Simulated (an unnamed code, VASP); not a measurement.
Tc: VASP beside the unnamed code

Contents of INCAR:

```
SYSTEM = Tc
  PREC = Accurate
  ENCUT = 520
  EDIFF = 1E-6
  ISMEAR = -1
  SIGMA = 0.08
  LREAL = .FALSE.
  LASPH = .TRUE.
  NELM = 60
  ALGO = Normal
  ISIF = 2
  LWAVE = .FALSE.
  LCHARG = .FALSE.
  GGA = PE
  NBANDS = 20
```

Contents of KPOINTS:

```
Automatic mesh
0
G
  17 17 9
  0 0 0
```

Contents of POSCAR:

```
Tc
1.0
    2.7937393072      0.0000000000      0.0000000000
   -1.3968696536      2.4194492116      0.0000000000
    0.0000000000      0.0000000000      4.4842571930
Tc
2
Direct
    0.3333333333      0.6666666667      0.2500000000
    0.6666666667      0.3333333333      0.7500000000
```

Input for the unnamed code:

```yaml
crystal:
  lattice:
    - [2.7937393072, 0.0, 0.0]
    - [-1.3968696536, 2.4194492116, 0.0]
    - [0.0, 0.0, 4.484257193]
  atoms:
    - { symbol: Tc, position: [0.3333333333, 0.6666666667, 0.25] }
    - { symbol: Tc, position: [0.6666666667, 0.3333333333, 0.75] }
kpoints:
  mp_grid: { grid: [17, 17, 9] }
scf:
  occupations: { method: fermi_dirac, width: 0.08 }
hamiltonian:
  xc: pbe
  pseudopotentials: { kind: all_electron, lapw: { basis_error: 0.001 } }
output:
  forces: true
  stress: true
  eigenvalues: true
```

Change from the starting cell: volume scaled by 1.06.

Alike in both runs: task single point; functional PBE; k mesh 17 × 17 × 9; occupations fermi-dirac, width 0.08 eV; no spin polarisation.

|  | VASP | unnamed code |
| --- | --- | --- |
| version | VASP 6.6.1 | unnamed code |
| potentials or method | VASP PAW PBE potentials, release 64 (Tc_pv), cutoff 520 eV | all-electron LAPW, scalar-relativistic |

The unnamed code gave:

- pressure (GPa): -12.9
- traceless stress, the component that is largest in VASP (GPa): -0.87

Q: What did VASP give for the same quantities?

A: Pressure (GPa): -13.5; traceless stress, the component that is largest in VASP (GPa): -0.89.

The unnamed code ran all-electron here, and VASP with PAW potentials.

Cost of the runs:

- unnamed code: 27 s of wall time on 1 thread of an Arm Neoverse V2, started by `dft run input.yaml --threads 1 --pin off --max-ram 2048MiB --backend cpu --events-out ev --progress --plain --runs-dir out`.

Each run was timed once on a shared host, so it is rough. A time includes anything else that the run computed. The unnamed code was a development build.
